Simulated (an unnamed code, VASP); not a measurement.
## TiC: VASP beside the unnamed code

File INCAR:

```
PREC     = Accurate       # precision mode
ENCUT    = 520            # plane-wave cutoff, eV
EDIFF    = 1E-6           # SCF threshold, eV
ISMEAR   = 0              # smearing method
SIGMA    = 0.15           # smearing width, eV
LREAL    = False          # projectors in reciprocal space
LASPH    = True           # aspherical terms in the spheres
NELM     = 80             # most SCF steps
ALGO     = Normal         # electronic algorithm
ISIF     = 2              # what is computed and relaxed
LWAVE    = False          # write WAVECAR
LCHARG   = False          # write CHGCAR
GGA      = PE             # functional
NBANDS   = 15             # bands
```

The input KPOINTS:

```
regular mesh
0
Gamma
  18 18 18
```

File POSCAR:

```
TiC
1.0
    0.0000000000      2.1640000000      2.1640000000
    2.1640000000      0.0000000000      2.1640000000
    2.1640000000      2.1640000000      0.0000000000
Ti C
1 1
Direct
   -0.0462107209     -0.0462107209      0.0462107209
    0.5000000000      0.5000000000      0.5000000000
```

Input for the unnamed code:

```yaml
crystal:
  lattice:
    - [0.0, 2.164, 2.164]
    - [2.164, 0.0, 2.164]
    - [2.164, 2.164, 0.0]
  atoms:
    - { symbol: Ti, position: [-0.0462107209, -0.0462107209, 0.0462107209] }
    - { symbol: C, position: [0.5, 0.5, 0.5] }
basis:
  ecutwfc: 420
kpoints:
  mp_grid: { grid: [18, 18, 18] }
hamiltonian:
  xc: pbe
scf:
  occupations: { method: gaussian, width: 0.15 }
output:
  forces: true
  stress: true
  eigenvalues: true
  write_density: true
  write_potential: true
  elf: true
  volumetric_format: npy
```

Alike in both runs: task single point; functional PBE; k mesh 18 × 18 × 18; occupations gaussian, width 0.15 eV; no spin polarisation.

|  | VASP | unnamed code |
| --- | --- | --- |
| version | VASP 6.6.1 | unnamed code |
| potentials or method | VASP PAW PBE potentials, release 64 (Ti_sv, C) | scalar-relativistic, plane waves, PAW |
| plane-wave cutoff (eV) | 520 | 420 |
| valence electrons in the cell | 16 | 16 |

```tsv
	VASP	unnamed code	unnamed code less VASP
gap on the k mesh at the Fermi level (eV)	none	none	-
pressure (GPa)	6.0	5.8	-0.20
traceless stress, the component that is largest in VASP (GPa)	8.56	8.47	-0.092
rms of the force components (eV/Å)	1.148	1.141	-0.0071
```

Atom by atom the forces differ by 0.007 eV/Å (rms over components). A gap of «none» marks a metal or a gap that the smearing closes.

Run times:

|  | VASP | unnamed code |
| --- | --- | --- |
| wall time | not given | 7.1 s |
| run on | 1 core | 1 thread |
| processor | Intel Xeon 8259CL | Intel Xeon 6975P-C (Granite Rapids) |
| launch command | `mpirun -np 1 vasp_std > vasp.out` | `dft run input.yaml --threads 1 --pin off --max-ram 2560MiB --backend cpu --events-out ev --progress --plain --runs-dir out` |

Each time is that of a single run on a host shared with other jobs, which can slow it. A time includes anything else that the run computed. The unnamed code was a development build.
